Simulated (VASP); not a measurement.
# In in VASP: single point with PBE

Aim: the single point of In with PBE.

All numbers are computed with VASP 6.6.1; they aren't measurements. Logs are shortened: lines on timing, memory, paths and dates and some standing lists are left out, and cuts for length are marked.

**1. The cell of the first run**

The cell holds a sublattice, 1 atom: a = 4.859 Å, b = 4.859 Å, c = 6.000 Å, α = 113.89°, β = 113.89°, γ = 90.00°.

**2. Single point, PBE**

Contents of INCAR:

```
SYSTEM = In
PREC = Accurate
ENCUT = 400
EDIFF = 1E-6
ISMEAR = 0
SIGMA = 0.1
LREAL = .False.
LASPH = .True.
NELM = 120
ALGO = Normal
ISIF = 2
LWAVE = .False.
LCHARG = .False.
GGA = PE
NBANDS = 12
GGA_COMPAT = .False.
```

Contents of KPOINTS:

```
Automatic mesh
0
Gamma
  8 8 8
  0 0 0
```

Contents of POSCAR:

```
In
1.0
    4.8594000400      0.0000000000      0.0000000000
    0.0000000000      4.8594000400      0.0000000000
   -2.4297000200     -2.4297000200      4.9191369700
In
1
Direct
    0.0000000000      0.0000000000      0.0000000000
```

Potentials or basis: VASP PAW PBE potentials, release 64 (In_d).

On the command line:

```
cat potpaw_PBE.64/In_d/POTCAR > POTCAR
mpirun -np 1 vasp_std > vasp.out
```

OUTCAR:

```text
SYSTEM = In
   PREC = Accurate
   ENCUT = 400
   EDIFF = 1E-6
   ISMEAR = 0
   LREAL = .False.
   LASPH = .True.
   NELM = 120
   ISIF = 2
   GGA = PE

 ion  position               nearest neighbor table
   1  0.000  0.000  0.000-

  LATTYP: Found a body centered tetragonal cell.
 ALAT       =     4.8594000400
 C/A-ratio  =     2.0245861339

  Lattice vectors:

 A1 = (   2.4297000200,  -2.4297000200,  -4.9191369700)
 A2 = (  -2.4297000200,   2.4297000200,  -4.9191369700)
 A3 = (   2.4297000200,   2.4297000200,   4.9191369700)

Analysis of symmetry for initial positions (statically):
=====================================================================
 Subroutine PRICEL returns:
 Original cell was already a primitive cell.

 Routine SETGRP: Setting up the symmetry group for a
 body centered tetragonal supercell.

 Subroutine GETGRP returns: Found 16 space group operations
 (whereof 16 operations were pure point group operations)
 out of a pool of 16 trial point group operations.

The static configuration has the point symmetry D_4h.

Analysis of symmetry for dynamics (positions and initial velocities):
=====================================================================
 Subroutine PRICEL returns:
 Original cell was already a primitive cell.

 Routine SETGRP: Setting up the symmetry group for a
 body centered tetragonal supercell.

 Subroutine GETGRP returns: Found 16 space group operations
 (whereof 16 operations were pure point group operations)
 out of a pool of 16 trial point group operations.

The dynamic configuration has the point symmetry D_4h.

 Subroutine INISYM returns: Found 16 space group operations
 (whereof 16 operations are pure point group operations),
 and found     1 'primitive' translations

----------------------------------------------------------------------------------------

                                     Primitive cell

  volume of cell :     116.1594

  direct lattice vectors                    reciprocal lattice vectors
     4.859400040  0.000000000  0.000000000     0.205786721  0.000000000  0.101643846
     0.000000000  4.859400040  0.000000000     0.000000000  0.205786721  0.101643846
    -2.429700020 -2.429700020  4.919136970     0.000000000  0.000000000  0.203287692

  length of vectors
     4.859400040  4.859400040  6.000399395     0.229520470  0.229520470  0.203287692

  position of ions in fractional coordinates (direct lattice)
     0.000000000  0.000000000  0.000000000
[... 70 lines left out ...]
   ISPIN  =      1    spin polarized calculation?
   LNONCOLLINEAR =      F non collinear calculations
   LSORBIT =      F    spin-orbit coupling
   LASPH  =      T    aspherical Exc in radial PAW
   ENCUT  =  400.0 eV  29.40 Ry    5.42 a.u.   7.92  7.92  9.79*2*pi/ulx,y,z
   NELM   =    120;   NELMIN=  2; NELMDL= -5     # of ELM steps
   EDIFF  = 0.1E-05   stopping-criterion for ELM
   LREAL  =      F    real-space projection
[... 7 lines left out ...]
   TEBEG  =    0.0;   TEEND  =   0.0 temperature during run
   PSTRESS=    0.0 pullay stress
   NELECT =      13.0000    total number of electrons
   NUPDOWN=      -1.0000    fix difference up-down
   EMIN   =  10.00;   EMAX   =-10.00  energy-range for DOS
   EFERMI =   0.00;   METHOD = LEGACY
   ISMEAR =     0;   SIGMA  =   0.10  broadening in eV -4-tet -1-fermi 0-gaus
   EFERMI_NEDOS =   21; number of points for ismear=-14 and -15
   IALGO  =     38    algorithm
   IMIX   =      4    mixing-type and parameters
     AMIX     =   0.40;   BMIX     =  1.00
     AMIX_MAG =   1.60;   BMIX_MAG =  1.00
  volume/ion in A,a.u.               =     116.16       783.88
  Fermi-wavevector in a.u.,A,eV,Ry     =   0.788929  1.490859  8.468386  0.622409
  Thomas-Fermi vector in A             =   1.893969
   LORBIT       =      0    0 simple, 1 ext, 2 COOP (PROOUT), +10 PAW based schemes
   GGA     = PE    functional components
   LHFCALC =     F    Hartree Fock is set to
   AEXX    =    0.0000 exact exchange contribution
   IVDW    =     0    specifies the selected vdW correction
   LEPSILON=     F    determine dielectric tensor
   LRPA    =     F    only Hartree local field effects (RPA)
 non-spin polarized calculation
 Gauss-broadening in eV      SIGMA  =   0.10
  energy-cutoff  :      400.00
  volume of cell :      116.16
 maximum number of plane-waves:      2144
   NGX = 15   NGY = 15   NGZ = 19

 number of electron      12.9999986 magnetization

 Free energy of the ion-electron system (eV)
  ---------------------------------------------------
  ext. energy  EPLUGINS =         0.00000000
  ---------------------------------------------------
  free energy    TOTEN  =        -0.95849406 eV

  energy without entropy =       -0.94211828  energy(sigma->0) =       -0.95030617

 E-fermi :  -0.5359     XC(G=0):  -4.8530

 val. band max:       -0.5538030298   @ k =   0.3750   0.2500  -0.0000
 cond. band min:      -0.5338184042   @ k =   0.1250   0.0000   0.2500
 fundamental gap:      0.0199846256
 Fermi energy:        -0.5358933985

 k-point     1 :       0.0000    0.0000    0.0000
  band No.  band energies     occupation
      1     -16.0446      2.00000
      2     -16.0292      2.00000
      3     -16.0292      2.00000
      4     -15.9965      2.00000
      5     -15.9886      2.00000
      6      -5.9511      2.00000
      7       0.8551      0.00000
      8       1.6389      0.00000
      9       1.6389      0.00000
     10       2.4355      0.00000
     11       5.1256      0.00000
     12       5.3274      0.00000
[... 331 lines left out ...]
 k-point    24 :       0.2500    0.0000    0.1250
  band No.  band energies     occupation
      1     -16.0435      2.00000
      2     -16.0299      2.00000
      3     -16.0289      2.00000
      4     -15.9936      2.00000
      5     -15.9895      2.00000
      6      -5.6782      2.00000
      7      -0.3691      0.01831
      8       0.3804      0.00000
      9       1.6470      0.00000
     10       3.8384      0.00000
     11       4.5986      0.00000
     12       5.9837      0.00000

 [... further k-points ...]
[... 5 lines left out ...]
  --------------------------------------------------------------------------------------
  -------------------------------------------------------------------------------------
  Total       -1.2122697     -1.2122697     -0.6657239      0.0000000      0.0000000      0.0000000
  in kB      -16.7207447    -16.7207447     -9.1822791      0.0000000      0.0000000      0.0000000
  external PRESSURE =     -14.2079228 kB  Pullay stress =       0.0000000 kB

 VOLUME and BASIS-vectors are now :
 -----------------------------------------------------------------------------
  energy-cutoff  :      400.00
  volume of cell :      116.16
      direct lattice vectors                 reciprocal lattice vectors
     4.859400040  0.000000000  0.000000000     0.205786721  0.000000000  0.101643846
     0.000000000  4.859400040  0.000000000     0.000000000  0.205786721  0.101643846
    -2.429700020 -2.429700020  4.919136970     0.000000000  0.000000000  0.203287692

 POSITION                                       TOTAL-FORCE (eV/Angst)
 -----------------------------------------------------------------------------------
      0.00000      0.00000      0.00000        -0.000000     -0.000000      0.000000
 -----------------------------------------------------------------------------------
    total drift:                                0.000000      0.000000     -0.000000

  FREE ENERGIE OF THE ION-ELECTRON SYSTEM (eV)
  ---------------------------------------------------
  free  energy   TOTEN  =        -0.9584940587 eV

  energy  without entropy=       -0.9421182824  energy(sigma->0) =       -0.95030617
```

OSZICAR:

```text
N       E                     dE             d eps       ncg     rms          rms(c)
DAV:   1     0.725860037544E+02    0.72586E+02   -0.46244E+03  1416   0.677E+02
DAV:   2     0.323747671963E+01   -0.69349E+02   -0.68733E+02  1492   0.210E+02
DAV:   3    -0.838342288216E+00   -0.40758E+01   -0.40649E+01  1708   0.633E+01
DAV:   4    -0.953005359108E+00   -0.11466E+00   -0.11464E+00  1880   0.129E+01
DAV:   5    -0.955550147656E+00   -0.25448E-02   -0.25447E-02  1812   0.135E+00    0.321E-01
DAV:   6    -0.955196626297E+00    0.35352E-03   -0.52437E-03  1672   0.784E-01    0.218E-01
DAV:   7    -0.957588586962E+00   -0.23920E-02   -0.90509E-03  1508   0.642E-01    0.639E-02
DAV:   8    -0.958228131528E+00   -0.63954E-03   -0.71029E-04  1524   0.341E-01    0.409E-02
DAV:   9    -0.958397756359E+00   -0.16962E-03   -0.83051E-05  1564   0.462E-02    0.209E-02
DAV:  10    -0.958489566526E+00   -0.91810E-04   -0.10781E-04  1456   0.405E-02    0.677E-03
DAV:  11    -0.958494215720E+00   -0.46492E-05   -0.61314E-06  1696   0.181E-02    0.267E-03
DAV:  12    -0.958494058705E+00    0.15702E-06   -0.85470E-07  1340   0.113E-02
   1 F= -.95849406E+00 E0= -.95030617E+00  d E =-.163758E-01
```

It took 22 s on 1 thread of AMD EPYC 9R45 (Zen 5), shared host; peak memory 0.18 GiB.

Results:

* Free energy: -0.9585 eV
* Pressure: -1.4 GPa

Stress tensor (GPa, compression positive):
```
-1.67  0.00  0.00
 0.00 -1.67  0.00
 0.00  0.00 -0.92
```

Caveat: spin-orbit coupling is left out, which moves the levels of the heavy elements.
